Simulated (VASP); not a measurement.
Wanted: the native input for a VASP 6.6.1 run.

| Property | Result |
| --- | --- |
| Task | single point |
| Functional | PBE |
| Potentials or basis | VASP PAW PBE potentials, release 64 (Si, B) |
| Cutoff | 500 eV |
| k mesh | 5 × 5 × 5 |
| Occupations | gaussian, width 0.2 eV |
| Spin | no spin polarisation |
| Dipole correction | no |
| Further INCAR settings | ALGO = Normal; EDIFF = 1e-06; NBANDS = 20 |

The structure of SiB6 lies in POSCAR:

```
SiB6
1.0
   -1.9910116953      1.9910116953      4.1972221354
    1.9910116953     -1.9910116953      4.1972221354
    1.9910116953      1.9910116953     -4.1972221354
Si B
1 6
Direct
    1.0099707431      1.0099707431      0.0000000000
    0.9349567162      0.9349567162      0.4771628923
    0.4577938240      0.4577938240      0.5228371077
    0.9349567162      0.4577938240      0.0000000000
    0.4577938240      0.9349567162      0.0000000000
    0.8035575933      0.3035575933      0.5000000000
    0.3035575933      0.8035575933      0.5000000000
```

The cell was generated, and may not be a known phase.

One way to write it, as run:

INCAR

```
PREC = Accurate
ENCUT = 500
EDIFF = 1E-6
ISMEAR = 0
SIGMA = 0.2
LREAL = F
LASPH = T
NELM = 120
ALGO = Normal
ISIF = 2
LWAVE = F
LCHARG = F
GGA = PE
NBANDS = 20
GGA_COMPAT = F
```

KPOINTS

```
regular mesh
0
Gamma
  5 5 5
```

Potentials or basis: VASP PAW PBE potentials, release 64 (Si, B).

Command:

```console
$ cat potpaw_PBE.64/Si/POTCAR potpaw_PBE.64/B/POTCAR > POTCAR
$ mpirun -np 1 vasp_std > vasp.out
```

It gave:

```
Pressure               : 0.5 GPa
Largest force          : 0.024 eV/Å
Band gap on the k mesh : zero (bands 11 and 12 overlap by 0.47 eV)
```

It took 35 s on 1 thread of Intel(R) Xeon(R) Processor (Emerald Rapids), with other jobs on the host, peak memory 0.23 GiB.
